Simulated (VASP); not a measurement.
# TiH (I4mm) in VASP: a series of runs

TiH is run at these levels: LDA; tasks: single point.

Everything below comes from runs of VASP 6.6.1. Logs are shortened: lines on timing, memory, paths and dates and some standing lists are left out, and cuts for length are marked.

## Step 1: The cell of the first run

Symmetry: I4mm, No. 107, tetragonal system. Conventional cell: a = 2.901 Å, b = 2.901 Å, c = 4.295 Å, α = 90.00°, β = 90.00°, γ = 90.00°. Within 2.6 Å of Ti (site symmetry 4mm) lie 6 H at 1.95 to 2.35 Å. H (site symmetry 4mm) has 6 Ti at 1.95 to 2.35 Å within 2.6 Å.

## Step 2: Single point, LDA (atoms displaced along a vibrational mode, the cell strained)

The input, INCAR:

```
SYSTEM = TiH
PREC     = Accurate       ! precision mode
ENCUT    = 520            ! plane-wave cutoff, eV
EDIFF    = 1E-6           ! SCF threshold, eV
ISMEAR   = 0              ! smearing method
SIGMA    = 0.15           ! smearing width, eV
LREAL    = .FALSE.        ! projectors in reciprocal space
LASPH    = .TRUE.         ! aspherical terms in the spheres
NELM     = 60             ! most SCF steps
ALGO     = Normal         ! electronic algorithm
ISIF     = 2              ! what is computed and relaxed
LWAVE    = .FALSE.        ! write WAVECAR
LCHARG   = .FALSE.        ! write CHGCAR
GGA      = CA             ! functional
NBANDS   = 14             ! bands
```

The input, KPOINTS:

```
Automatic mesh
0
G
  18 18 18
  0 0 0
```

The input, POSCAR:

```
TiH
1.0
    0.0000000000      2.0516219871      2.0516219871
    2.1474327339      0.0000000000      2.0516219871
    2.1474327339      2.0516219871      0.0000000000
Ti H
1 1
Direct
   -0.0009545747      0.0009545747      0.0009545747
    0.5453299880      0.4546700120      0.4546700120
```

Potentials or basis: VASP PAW LDA potentials, release 64 (Ti_sv, H).

Started as:

```
$ cat potpaw_LDA.64/Ti_sv/POTCAR potpaw_LDA.64/H/POTCAR > POTCAR
$ mpirun -np 1 vasp_std > vasp.out
```

OUTCAR:

```text
SYSTEM = TiH
   PREC = Accurate
   ENCUT = 520
   EDIFF = 1E-6
   ISMEAR = 0
   LREAL = .FALSE.
   LASPH = .TRUE.
   NELM = 60
   ISIF = 2
   GGA = CA

 ion  position               nearest neighbor table
   1  0.999  0.001  0.001-
   2  0.545  0.455  0.455-

  LATTYP: Found a body centered tetragonal cell.
 ALAT       =     2.9014316390
 C/A-ratio  =     1.4802573357

  Lattice vectors:

 A1 = (   2.1474327339,   0.0000000000,   2.0516219871)
 A2 = (   2.1474327339,   0.0000000000,  -2.0516219871)
 A3 = (  -2.1474327339,   2.0516219871,   0.0000000000)

Analysis of symmetry for initial positions (statically):
=====================================================================
 Subroutine PRICEL returns:
 Original cell was already a primitive cell.

 Routine SETGRP: Setting up the symmetry group for a
 body centered tetragonal supercell.

 Subroutine GETGRP returns: Found  8 space group operations
 (whereof  8 operations were pure point group operations)
 out of a pool of 16 trial point group operations.

The static configuration has the point symmetry C_4v.

Analysis of symmetry for dynamics (positions and initial velocities):
=====================================================================
 Subroutine PRICEL returns:
 Original cell was already a primitive cell.

 Routine SETGRP: Setting up the symmetry group for a
 body centered tetragonal supercell.

 Subroutine GETGRP returns: Found  8 space group operations
 (whereof  8 operations were pure point group operations)
 out of a pool of 16 trial point group operations.

The dynamic configuration has the point symmetry C_4v.

 Subroutine INISYM returns: Found  8 space group operations
 (whereof  8 operations are pure point group operations),
 and found     1 'primitive' translations

----------------------------------------------------------------------------------------

                                     Primitive cell

  volume of cell :      18.0777

  direct lattice vectors                    reciprocal lattice vectors
     0.000000000  2.051621987  2.051621987    -0.232836164  0.243709613  0.243709613
     2.147432734  0.000000000  2.051621987     0.232836164 -0.243709613  0.243709613
     2.147432734  2.051621987  0.000000000     0.232836164  0.243709613 -0.243709613

  length of vectors
     2.901431639  2.969952883  2.969952883     0.415934406  0.415934406  0.415934406

  position of ions in fractional coordinates (direct lattice)
     0.999045425  0.000954575  0.000954575
[... 88 lines left out ...]
   PSTRESS=    0.0 pullay stress
   NELECT =      13.0000    total number of electrons
   NUPDOWN=      -1.0000    fix difference up-down
   EMIN   =  10.00;   EMAX   =-10.00  energy-range for DOS
   EFERMI =   0.00;   METHOD = LEGACY
   ISMEAR =     0;   SIGMA  =   0.15  broadening in eV -4-tet -1-fermi 0-gaus
   EFERMI_NEDOS =   21; number of points for ismear=-14 and -15
   IALGO  =     38    algorithm
   IMIX   =      4    mixing-type and parameters
     AMIX     =   0.40;   BMIX     =  1.00
     AMIX_MAG =   1.60;   BMIX_MAG =  1.00
  volume/ion in A,a.u.               =       9.04        61.00
  Fermi-wavevector in a.u.,A,eV,Ry     =   1.466700  2.771661 29.268961  2.151208
  Thomas-Fermi vector in A             =   2.582406
   LORBIT       =      0    0 simple, 1 ext, 2 COOP (PROOUT), +10 PAW based schemes
   GGA     = CA    functional components
   LHFCALC =     F    Hartree Fock is set to
   AEXX    =    0.0000 exact exchange contribution
   IVDW    =     0    specifies the selected vdW correction
   LEPSILON=     F    determine dielectric tensor
   LRPA    =     F    only Hartree local field effects (RPA)
 non-spin polarized calculation
 Gauss-broadening in eV      SIGMA  =   0.15
  energy-cutoff  :      520.00
  volume of cell :       18.08
 maximum number of plane-waves:       507
 NGX is ok and might be reduce to    24

 number of electron      12.9999998 magnetization

 Free energy of the ion-electron system (eV)
  ---------------------------------------------------
  ext. energy  EPLUGINS =         0.00000000
  ---------------------------------------------------
  free energy    TOTEN  =       -12.85805852 eV

  energy without entropy =      -12.83603711  energy(sigma->0) =      -12.84704781

 E-fermi :   8.6391     XC(G=0): -12.2384

 val. band max:        8.6387329390   @ k =  -0.1667   0.4444   0.3333
 cond. band min:       8.6403465327   @ k =  -0.3333   0.1111   0.1111
 fundamental gap:      0.0016135937
 Fermi energy:         8.6391159354

 k-point     1 :       0.0000    0.0000    0.0000
  band No.  band energies     occupation
      1     -47.3632      2.00000
      2     -23.6697      2.00000
      3     -23.6697      2.00000
      4     -23.6509      2.00000
      5      -0.7616      2.00000
      6       9.0659      0.00006
      7       9.4361      0.00000
      8       9.4361      0.00000
      9      10.5346      0.00000
     10      10.9627      0.00000
     11      19.1389      0.00000
     12      23.3684      0.00000
     13      25.1493      0.00000
     14      25.3775      0.00000
[... 377 lines left out ...]
      1     -47.3060      2.00000
      2     -23.9828      2.00000
      3     -23.7239      2.00000
      4     -23.6949      2.00000
      5       0.7993      2.00000
      6       8.1248      2.00000
      7       9.2198      0.00000
      8       9.5829      0.00000
      9      10.5279      0.00000
     10      11.1057      0.00000
     11      16.4085      0.00000
     12      22.3819      0.00000
     13      25.5542      0.00000
     14      26.7142      0.00000

 [... further k-points ...]

------------------------ aborting loop because EDIFF is reached ----------------------------------------

  FORCE on cell =-STRESS in cart. coord.  units (eV):
  Direction    XX          YY          ZZ          XY          YZ          ZX
  --------------------------------------------------------------------------------------
  -------------------------------------------------------------------------------------
  Total       -0.0300218     -0.9205214     -0.9205214      0.0000000      0.0000000      0.0000000
  in kB       -2.6607453    -81.5831026    -81.5831026      0.0000000      0.0000000      0.0000000
  external PRESSURE =     -55.2756502 kB  Pullay stress =       0.0000000 kB

 VOLUME and BASIS-vectors are now :
 -----------------------------------------------------------------------------
  energy-cutoff  :      520.00
  volume of cell :       18.08
      direct lattice vectors                 reciprocal lattice vectors
     0.000000000  2.051621987  2.051621987    -0.232836164  0.243709613  0.243709613
     2.147432734  0.000000000  2.051621987     0.232836164 -0.243709613  0.243709613
     2.147432734  2.051621987  0.000000000     0.232836164  0.243709613 -0.243709613

 POSITION                                       TOTAL-FORCE (eV/Angst)
 -----------------------------------------------------------------------------------
      0.00410      2.05162      2.05162        -0.371538      0.000000      0.000000
      1.95275      2.05162      2.05162         0.371538      0.000000      0.000000
 -----------------------------------------------------------------------------------
    total drift:                                0.000157     -0.000000     -0.000000

  FREE ENERGIE OF THE ION-ELECTRON SYSTEM (eV)
  ---------------------------------------------------
  free  energy   TOTEN  =       -12.8580585155 eV

  energy  without entropy=      -12.8360371126  energy(sigma->0) =      -12.84704781
```

stdout:

```text
POSCAR found type information on POSCAR TiH
 POSCAR found :  2 types and       2 ions
 scaLAPACK will be used
 LDA part: xc-table for (Slater(with rela. corr.)+CA(PZ))
 , standard interpolation
 POSCAR, INCAR and KPOINTS ok, starting setup
 FFT: planning ... GRIDC
 FFT: planning ... GRID_SOFT
 FFT: planning ... GRID
 WAVECAR not read
 entering main loop
```

It took 1.9 min on 1 thread of Intel Xeon 8259CL, shared host; peak memory 0.23 GiB.

What came out:

- Free energy: -12.8581 eV
- Pressure: -5.5 GPa
- Largest force: 0.372 eV/Å
- Band gap on the k mesh: zero (an odd number of electrons rules out a gap without spin polarisation)

Forces in eV/Å, atoms in the order of the input:
```
Ti  -0.372  0.000  0.000
H    0.372  0.000  0.000
```

Caveat: the cell differs from its parent crystal (atoms displaced along a vibrational mode, the cell strained); the stress differs along the axes, from -8 to -0 GPa; an odd number of electrons without spin polarisation forces a metal; a magnetic or distorted state may lie lower.

## Step 3: Single point, LDA (atoms displaced along a vibrational mode, the cell strained)

The input, INCAR:

```
SYSTEM = TiH
ALGO     = Normal         ! electronic algorithm
EDIFF    = 1E-7           ! SCF threshold, eV
ENCUT    = 520            ! plane-wave cutoff, eV
GGA      = CA             ! functional
ISIF     = 2              ! what is computed and relaxed
ISMEAR   = 0              ! smearing method
LASPH    = .TRUE.         ! aspherical terms in the spheres
LCHARG   = .TRUE.         ! write CHGCAR
LELF     = .TRUE.         ! ELF
LREAL    = .FALSE.        ! projectors in reciprocal space
LVHAR    = .TRUE.       
LWAVE    = .FALSE.        ! write WAVECAR
NBANDS   = 14             ! bands
NELM     = 100            ! most SCF steps
PREC     = Accurate       ! precision mode
SIGMA    = 0.15           ! smearing width, eV
```

The input, KPOINTS:

```
k-points
0
G
  18 18 18
  0 0 0
```

The input, POSCAR:

```
TiH
1.0
    0.0000000000      2.0516219871      2.0516219871
    2.1474327339      0.0000000000      2.0516219871
    2.1474327339      2.0516219871      0.0000000000
Ti H
1 1
Direct
   -0.0007636598      0.0007636598      0.0007636598
    0.5362639904      0.4637360096      0.4637360096
```

Potentials or basis: VASP PAW LDA potentials, release 64 (Ti_sv, H).

Started as:

```
$ cat potpaw_LDA.64/Ti_sv/POTCAR potpaw_LDA.64/H/POTCAR > POTCAR
$ mpirun -np 1 vasp_std > vasp.out
```

Run time: 4 min. Hardware: 1 thread of Intel Xeon 8259CL, shared host; peak memory 0.23 GiB.

Results (log left out):

| Property | Result |
| --- | --- |
| Free energy | -12.8706 eV |
| Pressure | -5.9 GPa |
| Largest force | 0.265 eV/Å |
| Band gap on the k mesh | zero (an odd number of electrons rules out a gap without spin polarisation) |

Forces on the atoms (eV/Å):
```
Ti  -0.265  0.000  0.000
H    0.265  0.000  0.000
```

Stress tensor (GPa, compression positive):
```
-2.39  0.00  0.00
 0.00 -7.68  0.00
 0.00  0.00 -7.68
```

Levels at points of the mesh, in eV from the Fermi level:
| k point | band 5 | band 6 | band 7 | band 8 | band 9 | band 10 |
| --- | --- | --- | --- | --- | --- | --- |
| (0.00, 0.00, 0.00) | -9.41 | 0.42 | 0.80 | 0.80 | 1.90 | 2.32 |
| (0.50, 0.00, 0.00) | -4.98 | -3.05 | 0.09 | 0.43 | 3.22 | 3.38 |
| (0.50, 0.50, 0.00) | -6.76 | -1.90 | 2.01 | 3.18 | 3.54 | 3.81 |
| (0.00, 0.50, 0.50) | -6.81 | -1.83 | 1.13 | 3.20 | 3.66 | 3.66 |

Caveat: the cell differs from its parent crystal (atoms displaced along a vibrational mode, the cell strained); the stress differs along the axes, from -8 to -2 GPa; an odd number of electrons without spin polarisation forces a metal; a magnetic or distorted state may lie lower.

## Step 4: Single point, LDA (atoms displaced along a vibrational mode, the cell strained)

The input, INCAR:

```
SYSTEM = TiH
PREC     = Accurate       ! precision mode
ENCUT    = 520            ! plane-wave cutoff, eV
EDIFF    = 1E-6           ! SCF threshold, eV
ISMEAR   = 0              ! smearing method
SIGMA    = 0.15           ! smearing width, eV
LREAL    = .FALSE.        ! projectors in reciprocal space
LASPH    = .TRUE.         ! aspherical terms in the spheres
NELM     = 100            ! most SCF steps
ALGO     = Normal         ! electronic algorithm
ISIF     = 2              ! what is computed and relaxed
LWAVE    = .FALSE.        ! write WAVECAR
LCHARG   = .FALSE.        ! write CHGCAR
NBANDS   = 14             ! bands
```

The input, KPOINTS:

```
regular mesh
0
G
  18 18 18
  0 0 0
```

The input, POSCAR:

```
TiH
1.0
    0.0000000000      2.0516219871      2.0516219871
    2.1952355262      0.0000000000      2.0516219871
    2.1952355262      2.0516219871      0.0000000000
Ti H
1 1
Direct
   -0.0009545747      0.0009545747      0.0009545747
    0.5453299880      0.4546700120      0.4546700120
```

Started as:

```
$ cat potpaw_LDA.64/Ti_sv/POTCAR potpaw_LDA.64/H/POTCAR > POTCAR
$ mpirun -np 1 vasp_std > vasp.out
```

It took 2 min on 1 thread of Intel Xeon 8259CL, shared host; peak memory 0.23 GiB.

The run converged. Its results:

```yaml
Free_energy: -12.8531 eV
Pressure: -8.5 GPa
Largest_force: 0.227 eV/Å
Band_gap_on_the_k_mesh: zero (an odd number of electrons rules out a gap without spin polarisation)
```

Forces on the atoms (eV/Å):
```
Ti  -0.227  0.000  0.000
H    0.227  0.000  0.000
```

Stress tensor (GPa, compression positive):
```
 -3.92   0.00   0.00
  0.00 -10.82   0.00
  0.00   0.00 -10.82
```

Levels at points of the mesh, in eV from the Fermi level:
```tsv
k point	band 5	band 6	band 7	band 8	band 9	band 10
(0.00, 0.00, 0.00)	-9.30	0.31	0.86	0.86	1.73	2.35
(0.50, 0.00, 0.00)	-4.97	-2.94	0.03	0.52	3.11	3.33
(0.50, 0.50, 0.00)	-6.61	-1.83	2.07	3.07	3.37	3.78
(0.00, 0.50, 0.50)	-6.70	-1.74	0.80	3.13	3.56	3.56
```

Caveat: the cell differs from its parent crystal (atoms displaced along a vibrational mode, the cell strained); the stress differs along the axes, from -11 to -4 GPa; an odd number of electrons without spin polarisation forces a metal; a magnetic or distorted state may lie lower.

## Step 5: Overview

```tsv
cell	gap on the mesh (eV)	pressure (GPa)	largest force (eV/Å)
a = 2.901, b = 2.970, c = 2.970 Å, angles 58.5, 60.8, 60.8°, 2 atoms, atomic positions A	none	-5.5	0.37
a = 2.901, b = 2.970, c = 2.970 Å, angles 58.5, 60.8, 60.8°, 2 atoms, atomic positions B	none	-5.9	0.27
a = 2.901, b = 3.005, c = 3.005 Å, angles 57.7, 61.1, 61.1°, 2 atoms, atomic positions A	none	-8.5	0.23
```

Alike in all rows: task single point; level LDA; potentials or basis VASP PAW LDA potentials, release 64 (Ti_sv, H); no spin polarisation; k mesh 18 × 18 × 18; cutoff (eV) 520; smearing gaussian 0.15 eV.

Caveats: an odd number of electrons without spin polarisation forces a metal; a magnetic or distorted state may lie lower; the stress differs along the axes, from -8 to -0 GPa (at least some runs); the stress differs along the axes, from -8 to -2 GPa (at least some runs); the stress differs along the axes, from -11 to -4 GPa (at least some runs).

Absolute energies hang on the potentials; compare differences alone.
